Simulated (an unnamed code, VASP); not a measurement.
# Te2Mo: VASP beside the unnamed code

```
Te Mo
1.0
     3.43426    0.00000    0.00000
    -1.71713    2.97415    0.00000
     0.00000    0.00000   13.33922
Te Mo
4 2
Direct
  0.28683 0.66667 0.60723
  0.71317 0.33333 0.12057
  0.28683 0.66667 0.89277
  0.71317 0.33333 0.37943
  0.37906 0.66667 0.25000
  0.62094 0.33333 0.75000
```

Change from the starting cell: mode 4 frozen in at -0.160 Å and mode 11 at -0.089 Å (largest displacements).

Alike in both runs: task single point; functional PBEsol; dispersion D3(BJ); k mesh 12 × 12 × 4; occupations gaussian, width 0.03 eV; no spin polarisation.

|  | VASP | unnamed code |
| --- | --- | --- |
| version | VASP 6.6.1 | unnamed code |
| potentials or method | VASP PAW PBE potentials, release 64 (Te, Mo_sv) | scalar-relativistic, plane waves, PAW |
| plane-wave cutoff (eV) | 520 | 420 |
| valence electrons in the cell | 52 | 92 |

VASP gave:

| Item | Value |
| --- | --- |
| gap on the k mesh at the Fermi level (eV) | 0.30 |
| least direct gap on the mesh (eV) | 0.79 |
| pressure (GPa) | 0.9 |
| traceless stress, the component that is largest in VASP (GPa) | 0.41 |
| rms of the force components (eV/Å) | 0.615 |

Question: Which values does the unnamed code return?

Answer: gap on the k mesh at the Fermi level (eV): 0.31; least direct gap on the mesh (eV): 0.79; pressure (GPa): 0.8; traceless stress, the component that is largest in VASP (GPa): 0.33; rms of the force components (eV/Å): 0.609.

VASP's potentials were made for PBE, not for PBEsol, and the unnamed code warns of the same on its side. Atom by atom the forces differ by 0.016 eV/Å (rms over components). VASP's potentials hold 52 valence electrons a cell and the unnamed code's 92, so a difference there can come from the potentials and not from the codes.

Spin-orbit coupling is off throughout.

How long it took:

|  | VASP | unnamed code |
| --- | --- | --- |
| wall time | not given | 136 s |
| run on | 1 core | 2 threads |
| processor | virtual AMD Turin | Arm Neoverse N1 |
| launch command | `mpirun -np 1 vasp_std > vasp.out` | `dft run input.yaml --threads 2 --pin off --max-ram 4096MiB --backend cpu --events-out ev --progress --plain --runs-dir out` |

Each run was timed once on a shared host, so it is rough. A run may also have computed things that aren't shown. The unnamed code was a development build. These times show the scale of the cost.
